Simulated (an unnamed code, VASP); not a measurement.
KTaO3: VASP beside the unnamed code

```
K Ta O
1.0
     4.01471    0.00000    0.00000
     0.00000    4.01471    0.00000
     0.00000    0.00000    4.01471
K Ta O
1 1 3
Direct
  0.50000 0.50000 0.50000
  0.00000 0.00000 0.00000
  0.50000 0.00000 0.00000
  0.00000 0.50000 0.00000
  0.00000 0.00000 0.50000
```

Alike in both runs: functional PBEsol; k mesh 6 × 6 × 6; occupations fermi-dirac, width 0.02 eV; no spin polarisation.

The unnamed code relaxed the structure, and its values are those at the end. VASP's run is a single point on that final structure, the one shown.

|  | VASP | unnamed code |
| --- | --- | --- |
| version | VASP 6.6.1 | unnamed code |
| potentials or method | VASP PAW PBE potentials, release 64 (K_sv, Ta_pv, O) | plane-wave PAW, scalar-relativistic |
| plane-wave cutoff (eV) | 600 | 420 |
| valence electrons in the cell | 38 | 40 |

The unnamed code gave:

```
gap on the k mesh at the Fermi level (eV) : 2.09
pressure (GPa)                            : -4.3
```

Problem. Estimate VASP's values.

Solution. gap on the k mesh at the Fermi level (eV): 2.04; pressure (GPa): -3.7.

VASP's potentials were made for PBE, not for PBEsol. VASP's potentials hold 38 valence electrons a cell and the unnamed code's 40, so a difference there can come from the potentials and not from the codes. The unnamed code's warnings: stress scf threshold loose.

Spin-orbit coupling is off throughout.

Time and hardware:

|  | VASP | unnamed code |
| --- | --- | --- |
| wall time | not given | 9.5 s |
| run on | 1 core | 1 thread |
| processor | Intel Xeon 8259CL | Intel Xeon at 2.6 GHz (Ice Lake) |
| launch command | `mpirun -np 1 vasp_std > vasp.out` | `dft run input.yaml --threads 1 --pin off --max-ram 2560MiB --backend cpu --events-out ev --progress --plain --runs-dir out` |

Each run was timed once on a shared host, so it is rough. The unnamed code's time covers its whole relaxation. The unnamed code was a development build. These times show the scale of the cost.
